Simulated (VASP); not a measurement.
# BaS (F-43m) in VASP: single point with HSE06

Aim: the single point of BaS with HSE06.

All numbers are computed with VASP 6.6.1; they aren't measurements. Logs are shortened: lines on timing, memory, paths and dates and some standing lists are left out, and cuts for length are marked.

### 1 The cell of the first run

The structure is cubic, space group F-43m (No. 216). Conventional cell: a = 7.219 Å, b = 7.219 Å, c = 7.219 Å, α = 90.00°, β = 90.00°, γ = 90.00°. Within 4.1 Å of Ba (site symmetry -43m) lie 4 S at 3.13 Å. S (site symmetry -43m) has 4 Ba at 3.13 Å within 4.1 Å.

### 2 Single point, HSE06 (strain +2.6%)

POSCAR reads:

```
BaS
1.0
    0.0000000000      3.6095087122      3.6095087122
    3.6095087122      0.0000000000      3.6095087122
    3.6095087122      3.6095087122      0.0000000000
Ba S
1 1
Direct
    0.0000000000      0.0000000000      0.0000000000
    0.2500000000      0.2500000000      0.2500000000
```

INCAR.step1 reads:

```
SYSTEM = BaS
  PREC = Accurate
  ENCUT = 520
  EDIFF = 1E-5
  ISMEAR = 0
  SIGMA = 0.01
  LREAL = .False.
  LASPH = .True.
  NELM = 100
  ALGO = Normal
  ISIF = 2
  LWAVE = .True.
  NBANDS = 15
  GGA = PE
```

INCAR.step2 reads:

```
SYSTEM = BaS
  PREC = Accurate
  ENCUT = 520
  EDIFF = 1E-6
  ISMEAR = 0
  SIGMA = 0.01
  LREAL = .False.
  LASPH = .True.
  NELM = 100
  ALGO = Normal
  ISIF = 2
  LWAVE = .False.
  LCHARG = .True.
  GGA = PE
  LHFCALC = .True.
  HFSCREEN = 0.2079
  PRECFOCK = Normal
  LELF = .True.
  LVHAR = .True.
  NBANDS = 15
  ISTART = 1
```

KPOINTS reads:

```
regular mesh
0
Gamma
  4 4 4
  0 0 0
```

Potentials or basis: VASP PAW PBE potentials, release 64 (Ba_sv, S).

Launch:

```sh
$ cat potpaw_PBE.64/Ba_sv/POTCAR potpaw_PBE.64/S/POTCAR > POTCAR
$ cp INCAR.step1 INCAR
$ mpirun -np 1 vasp_std > vasp.out
$ cp INCAR.step2 INCAR
$ mpirun -np 1 vasp_std > vasp.out
```

OUTCAR:

```text
SYSTEM = BaS
   PREC = Accurate
   ENCUT = 520
   EDIFF = 1E-6
   ISMEAR = 0
   LREAL = .False.
   LASPH = .True.
   NELM = 100
   ISIF = 2
   GGA = PE
   LHFCALC = .True.
   HFSCREEN = 0.2079
   PRECFOCK = Normal
   ISTART = 1

 ion  position               nearest neighbor table
   1  0.000  0.000  0.000-   2 3.13   2 3.13   2 3.13   2 3.13
   2  0.250  0.250  0.250-   1 3.13   1 3.13   1 3.13   1 3.13

  LATTYP: Found a face centered cubic cell.
 ALAT       =     7.2190174244

  Lattice vectors:

 A1 = (   0.0000000000,   3.6095087122,   3.6095087122)
 A2 = (   3.6095087122,   0.0000000000,   3.6095087122)
 A3 = (   3.6095087122,   3.6095087122,   0.0000000000)

Analysis of symmetry for initial positions (statically):
=====================================================================
 Subroutine PRICEL returns:
 Original cell was already a primitive cell.

 Routine SETGRP: Setting up the symmetry group for a
 face centered cubic supercell.

 Subroutine GETGRP returns: Found 24 space group operations
 (whereof 24 operations were pure point group operations)
 out of a pool of 48 trial point group operations.

The static configuration has the point symmetry T_d .

Analysis of symmetry for dynamics (positions and initial velocities):
=====================================================================
 Subroutine PRICEL returns:
 Original cell was already a primitive cell.

 Routine SETGRP: Setting up the symmetry group for a
 face centered cubic supercell.

 Subroutine GETGRP returns: Found 24 space group operations
 (whereof 24 operations were pure point group operations)
 out of a pool of 48 trial point group operations.

The dynamic configuration has the point symmetry T_d .

 Subroutine INISYM returns: Found 24 space group operations
 (whereof 24 operations are pure point group operations),
 and found     1 'primitive' translations

----------------------------------------------------------------------------------------

                                     Primitive cell

  volume of cell :      94.0534

  direct lattice vectors                    reciprocal lattice vectors
     0.000000000  3.609508712  3.609508712    -0.138523007  0.138523007  0.138523007
     3.609508712  0.000000000  3.609508712     0.138523007 -0.138523007  0.138523007
     3.609508712  3.609508712  0.000000000     0.138523007  0.138523007 -0.138523007

  length of vectors
     5.104616174  5.104616174  5.104616174     0.239928886  0.239928886  0.239928886

  position of ions in fractional coordinates (direct lattice)
     0.000000000  0.000000000  0.000000000
     0.250000000  0.250000000  0.250000000

  ion indices of the primitive-cell ions
   primitive index   ion index
                 1           1
                 2           2

----------------------------------------------------------------------------------------

 KPOINTS: regular mesh

Automatic generation of k-mesh.
 Grid dimensions read from file:
 generate k-points for:    4    4    4

 Generating k-lattice:

  Cartesian coordinates                     Fractional coordinates (reciprocal lattice)
    -0.034630752  0.034630752  0.034630752     0.250000000  0.000000000  0.000000000
     0.034630752 -0.034630752  0.034630752     0.000000000  0.250000000  0.000000000
     0.034630752  0.034630752 -0.034630752     0.000000000  0.000000000  0.250000000

  Length of vectors
     0.059982221  0.059982221  0.059982221

  Shift w.r.t. Gamma in fractional coordinates (k-lattice)
     0.000000000  0.000000000  0.000000000

 Subroutine IBZKPT returns following result:
 ===========================================

 Found      8 irreducible k-points:

 Following reciprocal coordinates:
            Coordinates               Weight
  0.000000  0.000000  0.000000      1.000000
  0.250000  0.000000  0.000000      8.000000
  0.500000  0.000000  0.000000      4.000000
  0.250000  0.250000  0.000000      6.000000
  0.500000  0.250000  0.000000     24.000000
 -0.250000  0.250000  0.000000     12.000000
  0.500000  0.500000  0.000000      3.000000
 -0.250000  0.500000  0.250000      6.000000
   k-points           NKPTS =      8   k-points in BZ     NKDIM =     64   number of bands    NBANDS=     15
   number of dos      NEDOS =    301   number of ions     NIONS =      2
   total plane-waves  NPLWV =  64000
   dimension x,y,z NGX =    40 NGY =   40 NGZ =   40
   dimension x,y,z NGXF=    80 NGYF=   80 NGZF=   80
   ions per type =               1   1
   NGX,Y,Z   is equivalent  to a cutoff of  13.03, 13.03, 13.03 a.u.
   NGXF,Y,Z  is equivalent  to a cutoff of  26.05, 26.05, 26.05 a.u.
 SYSTEM =  BaS
   PREC   = accura    normal or accurate (medium, high low for compatibility)
   ISTART =      1    job   : 0-new  1-cont  2-samecut
   ICHARG =      0    charge: 1-file 2-atom 10-const
   ISPIN  =      1    spin polarized calculation?
   LNONCOLLINEAR =      F non collinear calculations
   LSORBIT =      F    spin-orbit coupling
   LASPH  =      T    aspherical Exc in radial PAW
   ENCUT  =  520.0 eV  38.22 Ry    6.18 a.u.   9.49  9.49  9.49*2*pi/ulx,y,z
   NELM   =    100;   NELMIN=  2; NELMDL=  0     # of ELM steps
   EDIFF  = 0.1E-05   stopping-criterion for ELM
   LREAL  =      F    real-space projection
   EDIFFG = 0.1E-04   stopping-criterion for IOM
   NSW    =      0    number of steps for IOM
   IBRION =     -1    ionic relax: 0-MD 1-quasi-New 2-CG
   NFREE  =      0    steps in history (QN), initial steepest desc. (CG)
   ISIF   =      2    stress and relaxation
   ISYM   =      3    0-nonsym 1-usesym 2-fastsym
   POTIM  = 0.5000    time-step for ionic-motion
   TEBEG  =    0.0;   TEEND  =   0.0 temperature during run
   PSTRESS=    0.0 pullay stress
   NELECT =      16.0000    total number of electrons
   NUPDOWN=      -1.0000    fix difference up-down
   EMIN   =  10.00;   EMAX   =-10.00  energy-range for DOS
   EFERMI =   0.00;   METHOD = LEGACY
   ISMEAR =     0;   SIGMA  =   0.01  broadening in eV -4-tet -1-fermi 0-gaus
   EFERMI_NEDOS =   21; number of points for ismear=-14 and -15
   IALGO  =     38    algorithm
   IMIX   =      1    mixing-type and parameters
     AMIX     =   0.40;   BMIX     =  1.00
     AMIX_MAG =   1.60;   BMIX_MAG =  1.00
  volume/ion in A,a.u.               =      47.03       317.35
  Fermi-wavevector in a.u.,A,eV,Ry     =   0.907103  1.714177 11.195368  0.822836
  Thomas-Fermi vector in A             =   2.030871
   LORBIT       =      0    0 simple, 1 ext, 2 COOP (PROOUT), +10 PAW based schemes
   GGA     = PE    functional components
   LHFCALC =     T    Hartree Fock is set to
   PRECFOCK=normal    Normal, Fast or Accurate (Low or Medium for compatibility)
   ENCUT4O =  -1.0   cutoff for four orbital integrals eV
   NKREDX  =     1    reduce k-point grid by
   NKREDY  =     1    reduce k-point grid by
   NKREDZ  =     1    reduce k-point grid by
   AEXX    =    0.2500 exact exchange contribution
   HFSCREEN=    0.2079 screening length (either q_TF or 0.3 A-1)
   HFSCREENC=   0.2079 screening length for correlation (either q_TF or 0.3 A-1)
   ENCUTFOCK=  -1.0 apply spherical cutoff to Coloumb kernel
   IVDW    =     0    specifies the selected vdW correction
   LEPSILON=     F    determine dielectric tensor
   LRPA    =     F    only Hartree local field effects (RPA)
 non-spin polarized calculation
 Gauss-broadening in eV      SIGMA  =   0.01
  energy-cutoff  :      520.00
  volume of cell :       94.05
 maximum number of plane-waves:      2637
 NGX is ok and might be reduce to    40

 number of electron      16.0000000 magnetization

 Free energy of the ion-electron system (eV)
  ---------------------------------------------------
  ext. energy  EPLUGINS =         0.00000000
  ---------------------------------------------------
  free energy    TOTEN  =       -11.00895780 eV

  energy without entropy =      -11.00895780  energy(sigma->0) =      -11.00895780

 E-fermi :  -1.0712     XC(G=0):  -5.8270

 val. band max:       -1.1185262117   @ k =  -0.2500   0.5000   0.2500
 cond. band min:       2.3916228525   @ k =   0.0000   0.0000   0.0000
 fundamental gap:      3.5101490642
 Fermi energy:        -1.0712119553

 k-point     1 :       0.0000    0.0000    0.0000
  band No.  band energies     occupation
      1     -29.1775      2.00000
      2     -13.2831      2.00000
      3     -13.2831      2.00000
      4     -13.2831      2.00000
      5     -11.9410      2.00000
      6      -1.6932      2.00000
      7      -1.6932      2.00000
      8      -1.6932      2.00000
      9       2.3916      0.00000
     10       4.9403      0.00000
     11       4.9403      0.00000
     12       6.7139      0.00000
     13       6.7139      0.00000
     14       6.7139      0.00000
     15       9.5631      0.00000

 k-point     2 :       0.2500    0.0000    0.0000
  band No.  band energies     occupation
      1     -29.1719      2.00000
      2     -13.6185      2.00000
      3     -13.3004      2.00000
      4     -13.3004      2.00000
      5     -11.5894      2.00000
      6      -1.7841      2.00000
      7      -1.5726      2.00000
      8      -1.5726      2.00000
      9       3.4498      0.00000
     10       4.6989      0.00000
     11       4.6989      0.00000
     12       6.1195      0.00000
     13       7.0876      0.00000
     14       7.0876      0.00000
     15       7.4311      0.00000
[... 77 lines left out ...]
      3     -13.3675      2.00000
      4     -13.3675      2.00000
      5     -11.1667      2.00000
      6      -2.1010      2.00000
      7      -1.1258      2.00000
      8      -1.1258      2.00000
      9       3.2126      0.00000
     10       4.3399      0.00000
     11       6.1016      0.00000
     12       6.1016      0.00000
     13       6.1840      0.00000
     14       7.9782      0.00000
     15       8.2877      0.00000

 k-point     8 :      -0.2500    0.5000    0.2500
  band No.  band energies     occupation
      1     -29.1625      2.00000
      2     -13.9168      2.00000
      3     -13.4027      2.00000
      4     -13.3692      2.00000
      5     -11.1547      2.00000
      6      -1.6707      2.00000
      7      -1.5831      2.00000
      8      -1.1185      2.00000
      9       3.1920      0.00000
     10       4.1164      0.00000
     11       5.7430      0.00000
     12       6.1382      0.00000
     13       7.1418      0.00000
     14       8.0467      0.00000
     15       8.1682      0.00000

------------------------ aborting loop because EDIFF is reached ----------------------------------------

  FORCE on cell =-STRESS in cart. coord.  units (eV):
  Direction    XX          YY          ZZ          XY          YZ          ZX
  --------------------------------------------------------------------------------------
  -------------------------------------------------------------------------------------
  Total       -1.0355964     -1.0355964     -1.0355964      0.0000000      0.0000000      0.0000000
  in kB      -17.6411470    -17.6411470    -17.6411470      0.0000000      0.0000000      0.0000000
  external PRESSURE =     -17.6411470 kB  Pullay stress =       0.0000000 kB

 VOLUME and BASIS-vectors are now :
 -----------------------------------------------------------------------------
  energy-cutoff  :      520.00
  volume of cell :       94.05
      direct lattice vectors                 reciprocal lattice vectors
     0.000000000  3.609508712  3.609508712    -0.138523007  0.138523007  0.138523007
     3.609508712  0.000000000  3.609508712     0.138523007 -0.138523007  0.138523007
     3.609508712  3.609508712  0.000000000     0.138523007  0.138523007 -0.138523007

 POSITION                                       TOTAL-FORCE (eV/Angst)
 -----------------------------------------------------------------------------------
      0.00000      0.00000      0.00000        -0.000000     -0.000000     -0.000000
      1.80475      1.80475      1.80475         0.000000      0.000000      0.000000
 -----------------------------------------------------------------------------------
    total drift:                                0.000007     -0.000004     -0.000008

  FREE ENERGIE OF THE ION-ELECTRON SYSTEM (eV)
  ---------------------------------------------------
  free  energy   TOTEN  =       -11.0089578026 eV

  energy  without entropy=      -11.0089578026  energy(sigma->0) =      -11.00895780
```

It took 6 min on 1 thread of Intel Xeon 6975P-C (Granite Rapids), shared host; peak memory 0.35 GiB.

What came out:

```yaml
Free_energy: -11.0090 eV
Pressure: -1.8 GPa
Band_gap_on_the_k_mesh: 3.51 eV (least direct gap 4.08 eV)
```

Caveat: the cell differs from its parent crystal (strain +2.6%); the structure was generated, so it needn't be the stable form of BaS; the PAW data sets were made with another functional, which shifts forces and pressure a little; spin-orbit coupling is left out, which moves the levels of the heavy elements. A k mesh can miss the band edges.
